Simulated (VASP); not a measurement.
# SnSe (Fm-3m) in VASP: further runs

Runs on SnSe. Level: PBEsol. Tasks: elastic constants, vibrations by perturbation theory.

All numbers are computed with VASP 6.6.1; they aren't measurements. Logs are shortened: lines on timing, memory, paths and dates and some standing lists are left out, and cuts for length are marked.

## (1) The cell of the first run

The structure is cubic, space group Fm-3m (No. 225). Conventional cell: a = 5.350 Å, b = 5.350 Å, c = 5.350 Å, α = 90.00°, β = 90.00°, γ = 90.00°. Within 3.5 Å of Sn (site symmetry m-3m) lie 6 Se at 2.67 Å. Within 3.5 Å of Se (site symmetry m-3m) lie 6 Sn at 2.67 Å.

## (2) Elastic constants, PBEsol

INCAR reads:

```
  PREC = Accurate
  ENCUT = 500
  EDIFF = 1E-8
  ISMEAR = -1
  SIGMA = 0.15
  LREAL = False
  LASPH = True
  NELM = 120
  ALGO = Normal
  ISIF = 3
  LWAVE = False
  LCHARG = False
  GGA = PS
  IBRION = 6
  NFREE = 2
  POTIM = 0.015
  NSW = 1
  GGA_COMPAT = False
```

KPOINTS reads:

```
Automatic mesh
0
Gamma
  14 14 14
```

POSCAR reads:

```
SnSe
1.0
    0.0000000000      2.6748266586      2.6748266586
    2.6748266586      0.0000000000      2.6748266586
    2.6748266586      2.6748266586      0.0000000000
Sn Se
1 1
Direct
    0.0000000000      0.0000000000      0.0000000000
    0.5000000000      0.5000000000      0.5000000000
```

Potentials or basis: VASP PAW PBE potentials, release 64 (Sn_d, Se).

Started as:

```
cat potpaw_PBE.64/Sn_d/POTCAR potpaw_PBE.64/Se/POTCAR > POTCAR
mpirun -np 1 vasp_std > vasp.out
```

OUTCAR:

```text
PREC = Accurate
   ENCUT = 500
   EDIFF = 1E-8
   ISMEAR = -1
   LREAL = False
   LASPH = True
   NELM = 120
   ISIF = 3
   GGA = PS
   IBRION = 6
   NFREE = 2
   POTIM = 0.015
   NSW = 1

 ion  position               nearest neighbor table
   1  0.000  0.000  0.000-   2 2.67   2 2.67   2 2.67   2 2.67   2 2.67   2 2.67
   2  0.500  0.500  0.500-   1 2.67   1 2.67   1 2.67   1 2.67   1 2.67   1 2.67

  LATTYP: Found a face centered cubic cell.
 ALAT       =     5.3496533172

  Lattice vectors:

 A1 = (   0.0000000000,   2.6748266586,   2.6748266586)
 A2 = (   2.6748266586,   0.0000000000,   2.6748266586)
 A3 = (   2.6748266586,   2.6748266586,   0.0000000000)

Analysis of symmetry for initial positions (statically):
=====================================================================
 Subroutine PRICEL returns:
 Original cell was already a primitive cell.

 Routine SETGRP: Setting up the symmetry group for a
 face centered cubic supercell.

 Subroutine GETGRP returns: Found 48 space group operations
 (whereof 48 operations were pure point group operations)
 out of a pool of 48 trial point group operations.

The static configuration has the point symmetry O_h .

Analysis of symmetry for dynamics (positions and initial velocities):
=====================================================================
 Subroutine PRICEL returns:
 Original cell was already a primitive cell.

 Routine SETGRP: Setting up the symmetry group for a
 face centered cubic supercell.

 Subroutine GETGRP returns: Found 48 space group operations
 (whereof 48 operations were pure point group operations)
 out of a pool of 48 trial point group operations.

The dynamic configuration has the point symmetry O_h .

 Subroutine INISYM returns: Found 48 space group operations
 (whereof 48 operations are pure point group operations),
 and found     1 'primitive' translations

----------------------------------------------------------------------------------------

                                     Primitive cell

  volume of cell :      38.2752

  direct lattice vectors                    reciprocal lattice vectors
     0.000000000  2.674826659  2.674826659    -0.186928001  0.186928001  0.186928001
     2.674826659  0.000000000  2.674826659     0.186928001 -0.186928001  0.186928001
     2.674826659  2.674826659  0.000000000     0.186928001  0.186928001 -0.186928001

  length of vectors
     3.782776138  3.782776138  3.782776138     0.323768795  0.323768795  0.323768795

  position of ions in fractional coordinates (direct lattice)
     0.000000000  0.000000000  0.000000000
     0.500000000  0.500000000  0.500000000

  ion indices of the primitive-cell ions
   primitive index   ion index
                 1           1
                 2           2

----------------------------------------------------------------------------------------

 KPOINTS: Automatic mesh

Automatic generation of k-mesh.
 Grid dimensions read from file:
 generate k-points for:   14   14   14

 Generating k-lattice:

  Cartesian coordinates                     Fractional coordinates (reciprocal lattice)
    -0.013352000  0.013352000  0.013352000     0.071428571  0.000000000  0.000000000
     0.013352000 -0.013352000  0.013352000     0.000000000  0.071428571  0.000000000
     0.013352000  0.013352000 -0.013352000     0.000000000  0.000000000  0.071428571

[... 107 lines left out ...]

  FORCE on cell =-STRESS in cart. coord.  units (eV):
  Direction    XX          YY          ZZ          XY          YZ          ZX
  --------------------------------------------------------------------------------------
  -------------------------------------------------------------------------------------
  Total        8.4138309      8.4138309      8.4138309     -0.0000000      0.0000000      0.0000000
  in kB      352.1984472    352.1984472    352.1984472     -0.0000000      0.0000000      0.0000000
  external PRESSURE =     352.1984472 kB  Pullay stress =       0.0000000 kB
[... 89 lines left out ...]
  FREE ENERGIE OF THE ION-ELECTRON SYSTEM (eV)
  ---------------------------------------------------
  free  energy   TOTEN  =        -7.6514355393 eV

  energy  without entropy=       -7.6185609901  energy(sigma->0) =       -7.63499826

[... ionic steps 4 to 14 ...]

--------------------------------------- Ionic step       15  -------------------------------------------

 number of electron      19.9999996 magnetization

------------------------ aborting loop because EDIFF is reached ----------------------------------------
[... 67 lines left out ...]
--------------------------------------- Ionic step       17  -------------------------------------------

 number of electron      19.9999991 magnetization

 Free energy of the ion-electron system (eV)
  ---------------------------------------------------
  ext. energy  EPLUGINS =         0.00000000
  ---------------------------------------------------
  free energy    TOTEN  =        -7.78939602 eV

  energy without entropy =       -7.75804615  energy(sigma->0) =       -7.77372109

 E-fermi :  10.4833     XC(G=0): -11.4654

 val. band max:       10.4799351011   @ k =   0.1429   0.0714  -0.4286
 cond. band min:      10.5235434158   @ k =   0.5000   0.0714   0.0000
 fundamental gap:      0.0436083147
 Fermi energy:        10.4832723066

 k-point     1 :       0.0000    0.0000    0.0000
  band No.  band energies     occupation
      1     -11.6582      2.00000
      2     -11.6580      2.00000
      3     -11.6335      2.00000
      4     -11.6335      2.00000
      5     -11.6335      2.00000
      6      -6.8019      2.00000
      7       6.5937      2.00000
      8       6.7882      2.00000
      9       6.7890      2.00000
     10       6.7890      2.00000
     11      15.4009      0.00000
     12      15.4009      0.00000
     13      15.4130      0.00000
     14      15.7985      0.00000
[... 377 lines left out ...]
      1     -11.7070      2.00000
      2     -11.6585      2.00000
      3     -11.6401      2.00000
      4     -11.6067      2.00000
      5     -11.5998      2.00000
      6      -5.8897      2.00000
      7       2.4901      2.00000
      8       5.9856      2.00000
      9       6.2362      2.00000
     10       9.4116      1.99842
     11      11.9101      0.00015
     12      13.5841      0.00000
     13      14.2906      0.00000
     14      15.3900      0.00000

 [... further k-points ...]
[... 5 lines left out ...]
  --------------------------------------------------------------------------------------
  -------------------------------------------------------------------------------------
  Total        8.4205972      8.4138468      8.4138468      0.0000000      0.0000000     -0.0000000
  in kB      352.4816820    352.1991133    352.1991133      0.0000000      0.0000000     -0.0000000
  external PRESSURE =     352.2933029 kB  Pullay stress =       0.0000000 kB
[... 17 lines left out ...]
  FREE ENERGIE OF THE ION-ELECTRON SYSTEM (eV)
  ---------------------------------------------------
  free  energy   TOTEN  =        -7.7893960207 eV

  energy  without entropy=       -7.7580461509  energy(sigma->0) =       -7.77372109

 INTERNAL STRAIN TENSORS FROM STRAINED CELLS
 ============================================

 INTERNAL STRAIN TENSOR FOR ION    1 for displacements in x,y,z  (eV/Angst):
          X           Y           Z          XY          YZ          ZX
  --------------------------------------------------------------------------------
  x     0.00000     0.00000     0.00000     0.00000     0.00000     0.00000
  y     0.00000     0.00000    -0.00000     0.00000    -0.00000     0.00000
  z     0.00000     0.00000    -0.00000     0.00000     0.00000     0.00000

 INTERNAL STRAIN TENSORS FROM DISPLACED ATOMS
 ============================================

 INTERNAL STRAIN TENSOR FOR ION    1 for displacements in x,y,z  (eV/Angst):
          X           Y           Z          XY          YZ          ZX
  --------------------------------------------------------------------------------
  x     0.00000     0.00000     0.00000     0.00000     0.00000     0.00000
  y     0.00000     0.00000     0.00000     0.00000     0.00000     0.00000
  z     0.00000     0.00000     0.00000     0.00000     0.00000     0.00000

 INTERNAL STRAIN TENSOR FOR ION    2 for displacements in x,y,z  (eV/Angst):
          X           Y           Z          XY          YZ          ZX
  --------------------------------------------------------------------------------
  x     0.00000     0.00000     0.00000     0.00000     0.00000     0.00000
  y     0.00000     0.00000     0.00000     0.00000     0.00000     0.00000
  z     0.00000     0.00000     0.00000     0.00000     0.00000     0.00000

 Eigenvectors and eigenvalues of the dynamical matrix
 ----------------------------------------------------

   1 f  =    5.451628 THz    34.253586 2PiTHz  181.846721 cm-1    22.546110 meV
             X         Y         Z           dx          dy          dz
      0.000000  0.000000  0.000000     0.000000    0.631448    0.000000
      2.674827  2.674827  2.674827     0.000000   -0.775418    0.000000
[... 21 lines left out ...]
   6 f/i=    0.004048 THz     0.025435 2PiTHz    0.135031 cm-1     0.016742 meV
             X         Y         Z           dx          dy          dz
      0.000000  0.000000  0.000000     0.000000    0.000000    0.775418
      2.674827  2.674827  2.674827     0.000000    0.000000    0.631448

--------------------------------------------------------------------------------------------------------

 ELASTIC MODULI CONTR FROM IONIC RELAXATION (kBar)
 Direction    XX          YY          ZZ          XY          YZ          ZX
 --------------------------------------------------------------------------------
 XX           0.0000      0.0000      0.0000      0.0000      0.0000      0.0000
 YY           0.0000      0.0000      0.0000      0.0000      0.0000      0.0000
 ZZ           0.0000      0.0000      0.0000      0.0000      0.0000      0.0000
 XY           0.0000      0.0000      0.0000      0.0000      0.0000      0.0000
 YZ           0.0000      0.0000      0.0000      0.0000      0.0000      0.0000
 ZX           0.0000      0.0000      0.0000      0.0000      0.0000      0.0000
 --------------------------------------------------------------------------------

 TOTAL ELASTIC MODULI (kBar)
 Direction    XX          YY          ZZ          XY          YZ          ZX
 --------------------------------------------------------------------------------
 XX        4086.7491    247.6027    247.6027      0.0000      0.0000      0.0000
 YY         247.6027   4086.7491    247.6027     -0.0000     -0.0000     -0.0000
 ZZ         247.6027    247.6027   4086.7491      0.0000      0.0000      0.0000
 XY           0.0000     -0.0000      0.0000   -238.2379      0.0000      0.0000
 YZ           0.0000     -0.0000      0.0000      0.0000   -238.2379      0.0000
 ZX           0.0000     -0.0000      0.0000      0.0000      0.0000   -238.2379
 --------------------------------------------------------------------------------
```

Wall time 27 min (1 thread of Intel Xeon 6975P-C (Granite Rapids), shared host); peak memory 0.72 GiB.

Results:

| Property | Result |
| --- | --- |
| Elastic constants C11, C12, C44 | 444, 60, -24 GPa |
| Voigt bulk modulus | 188 GPa |
| Highest phonon frequency at Γ, LO-TO splitting left out | 182 cm⁻¹ |

Phonon frequencies in cm⁻¹ (negative: imaginary):
| q point | frequencies |
| --- | --- |
| (0.000, 0.000, 0.000) | 0 0 0 182 182 182 |

Elastic tensor in Voigt notation (GPa, in the Cartesian axes of the cell as first typed):
```
444  60  60   0   0   0
 60 444  60   0   0   0
 60  60 444   0   0   0
  0   0   0 -24   0   0
  0   0   0   0 -24   0
  0   0   0   0   0 -24
```

Clamped-ion elastic tensor (GPa):
```
444  60  60   0   0   0
 60 444  60   0   0   0
 60  60 444   0   0   0
  0   0   0 -24   0   0
  0   0   0   0 -24   0
  0   0   0   0   0 -24
```

On the elastic constants: the cell is under a pressure of 35.2 GPa, the mean of the first three numbers on the first "in kB" line of OUTCAR. By convention, VASP's IBRION = 6 tables give the curvature of the energy in logarithmic strain, while the moduli and stability follow from the slopes of stress against strain. In a stressed cell the two differ by the pressure in the nine constants of the upper-left block (C11, C12, …, C33). So 35.2 GPa was added to those nine, and the others, such as C44, are unchanged. That makes C11 444 GPa in place of 409, and the Voigt bulk modulus 188 GPa in place of 153. The table in the OUTCAR excerpt is as VASP printed it.

Caveat: the cell is under stress, which shifts elastic constants; the elastic tensor has a negative eigenvalue, so either the cell is unstable as it stands or the mesh is too thin; the PAW data sets were made with another functional, which shifts forces and pressure a little; spin-orbit coupling is left out, which moves the levels of the heavy elements.

## (3) Vibrations by perturbation theory, PBEsol

This run uses another cell than the first one, of 18.66 Å³/atom.

INCAR reads:

```
SYSTEM = SnSe
PREC     = Accurate       ! precision mode
ENCUT    = 520            ! plane-wave cutoff, eV
EDIFF    = 1E-8           ! SCF threshold, eV
ISMEAR   = 0              ! smearing method
SIGMA    = 0.01           ! smearing width, eV
LREAL    = .FALSE.        ! projectors in reciprocal space
LASPH    = .TRUE.         ! aspherical terms in the spheres
NELM     = 100            ! most SCF steps
ALGO     = Normal         ! electronic algorithm
ISIF     = 2              ! what is computed and relaxed
LWAVE    = .FALSE.        ! write WAVECAR
LCHARG   = .FALSE.        ! write CHGCAR
GGA      = PS             ! functional
NBANDS   = 17             ! bands
IBRION   = 8              ! ionic algorithm
NSW      = 1              ! ionic steps
```

KPOINTS reads:

```
regular mesh
0
G
  12 12 12
  0 0 0
```

POSCAR reads:

```
SnSe
1.0
    0.0000000000      2.6525329866      2.6525329866
    2.6525329866      0.0000000000      2.6525329866
    2.6525329866      2.6525329866      0.0000000000
Sn Se
1 1
Direct
    0.0000000000      0.0000000000      0.0000000000
    0.5000000000      0.5000000000      0.5000000000
```

Potentials or basis: VASP PAW PBE potentials, release 64 (Sn_d, Se).

Started as:

```
cat potpaw_PBE.64/Sn_d/POTCAR potpaw_PBE.64/Se/POTCAR > POTCAR
mpirun -np 1 vasp_std > vasp.out
```

OUTCAR:

```text
SYSTEM = SnSe
   PREC = Accurate
   ENCUT = 520
   EDIFF = 1E-8
   ISMEAR = 0
   LREAL = .FALSE.
   LASPH = .TRUE.
   NELM = 100
   ISIF = 2
   GGA = PS
   IBRION = 8
   NSW = 1

 ion  position               nearest neighbor table
   1  0.000  0.000  0.000-   2 2.65   2 2.65   2 2.65   2 2.65   2 2.65   2 2.65
   2  0.500  0.500  0.500-   1 2.65   1 2.65   1 2.65   1 2.65   1 2.65   1 2.65

  LATTYP: Found a face centered cubic cell.
 ALAT       =     5.3050659732

  Lattice vectors:

 A1 = (   0.0000000000,   2.6525329866,   2.6525329866)
 A2 = (   2.6525329866,   0.0000000000,   2.6525329866)
 A3 = (   2.6525329866,   2.6525329866,   0.0000000000)

Analysis of symmetry for initial positions (statically):
=====================================================================
 Subroutine PRICEL returns:
 Original cell was already a primitive cell.

[... 708 lines left out ...]

------------------------ aborting loop because EDIFF is reached ----------------------------------------

 INTERNAL STRAIN TENSOR  FOR ION    2  DIRECTION 1   (eV/Angst):
 -----------------------------------------------------------------------------
    -0.02304 -0.00000  0.00000
     0.00000  0.01439  0.00000
    -0.00000  0.00000  0.01439

 INTERNAL STRAIN TENSOR FOR ION    2 for displacements in x,y,z  (eV/Angst):
          X           Y           Z          XY          YZ          ZX
  --------------------------------------------------------------------------------
  x     0.00000     0.00000     0.00000     0.00000     0.00000     0.00000
  y     0.00000     0.00000     0.00000     0.00000     0.00000     0.00000
  z     0.00000     0.00000     0.00000     0.00000     0.00000     0.00000

 SECOND DERIVATIVES (NOT SYMMETRIZED)
 ------------------------------------
               1X          1Y          1Z          2X          2Y          2Z
  1X    -6.386961    0.000000    0.000000    6.386961    0.000000    0.000000
  1Y     0.000000   -6.386961    0.000000    0.000000    6.386961    0.000000
  1Z     0.000000    0.000000   -6.386961    0.000000    0.000000    6.386961
  2X     6.405099    0.000000    0.000000   -6.405099    0.000000    0.000000
  2Y     0.000000    6.405099    0.000000    0.000000   -6.405099    0.000000
  2Z     0.000000    0.000000    6.405099    0.000000    0.000000   -6.405099

 Eigenvectors and eigenvalues of the dynamical matrix
 ----------------------------------------------------

   1 f  =    5.742370 THz    36.080372 2PiTHz  191.544832 cm-1    23.748522 meV
             X         Y         Z           dx          dy          dz
      0.000000  0.000000  0.000000    -0.631485   -0.000000   -0.000000
      2.652533  2.652533  2.652533     0.775388    0.000000   -0.000000
[... 21 lines left out ...]
   6 f/i=    0.003987 THz     0.025049 2PiTHz    0.132981 cm-1     0.016487 meV
             X         Y         Z           dx          dy          dz
      0.000000  0.000000  0.000000    -0.126940    0.601790   -0.472188
      2.652533  2.652533  2.652533    -0.103381    0.490105   -0.384556

--------------------------------------------------------------------------------------------------------

 ELASTIC MODULI CONTR FROM IONIC RELAXATION (kBar)
 Direction    XX          YY          ZZ          XY          YZ          ZX
 --------------------------------------------------------------------------------
 XX           0.0000      0.0000      0.0000      0.0000      0.0000      0.0000
 YY           0.0000      0.0000      0.0000      0.0000      0.0000      0.0000
 ZZ           0.0000      0.0000      0.0000      0.0000      0.0000      0.0000
 XY           0.0000      0.0000      0.0000      0.0000      0.0000      0.0000
 YZ           0.0000      0.0000      0.0000      0.0000      0.0000      0.0000
 ZX           0.0000      0.0000      0.0000      0.0000      0.0000      0.0000
 --------------------------------------------------------------------------------
```

OSZICAR:

```text
N       E                     dE             d eps       ncg     rms          rms(c)
DAV:   1     0.135109237813E+03    0.13511E+03   -0.99261E+03  2492   0.165E+03
[... 47 lines left out ...]
RMM:   6    -0.799367644381E-01    0.18036E-05   -0.77236E-07 10642   0.506E-03    0.175E-03
RMM:   7    -0.799335005699E-01    0.32639E-05   -0.84697E-08 10861   0.160E-03    0.806E-04
RMM:   8    -0.799326178362E-01    0.88273E-06    0.10343E-07 10839   0.491E-04    0.139E-04
RMM:   9    -0.799323043183E-01    0.31352E-06    0.78848E-08 11479   0.202E-04    0.507E-05
RMM:  10    -0.799322493025E-01    0.55016E-07   -0.95050E-08 11011   0.995E-05    0.671E-06
RMM:  11    -0.799322335461E-01    0.15756E-07    0.38155E-10 11503   0.624E-05    0.100E-06
RMM:  12    -0.799322339765E-01   -0.43042E-09   -0.36840E-08  9261   0.454E-05    0.372E-07
 Linear response finished
```

stdout:

```text
POSCAR found type information on POSCAR SnSe
 POSCAR found :  2 types and       2 ions
 scaLAPACK will be used
 -----------------------------------------------------------------------------
|                                                                             |
|                                                                             |
|     You enforced a specific xc type in the INCAR file but a different       |
|     I HOPE YOU KNOW WHAT YOU ARE DOING!                                     |
|                                                                             |
 -----------------------------------------------------------------------------

 LDA part: xc-table for (Slater+PW92), standard interpolation
 POSCAR, INCAR and KPOINTS ok, starting setup
 FFT: planning ... GRIDC
 FFT: planning ... GRID_SOFT
 FFT: planning ... GRID
 WAVECAR not read
 entering main loop
 Linear response reoptimize wavefunctions to high precision
 Linear response DOF=           2
 Linear response progress:
 first order change of Fermi-energy   0.20208E-03
 force on displaced ion       1 direction 1 :  -6.387   0.000   0.000
 Linear response progress:
 first order change of Fermi-energy  -0.38945E-03
 force on displaced ion       2 direction 1 :  -6.405   0.000   0.000
 Linear response finished
```

Wall time 10 min (1 thread of Intel Xeon 8259CL, shared host); peak memory 0.37 GiB.

Results:

```
Highest phonon frequency at Γ, LO-TO splitting left out : 192 cm⁻¹
```

Phonon frequencies in cm⁻¹ (negative: imaginary):
```csv
q point,frequencies
"(0.000, 0.000, 0.000)",0 0 0 192 192 192
```

Caveat: the cell stands under pressure or tension, which shifts response properties; the PAW data sets were made with another functional, which shifts forces and pressure a little; spin-orbit coupling is left out, which moves the levels of the heavy elements.
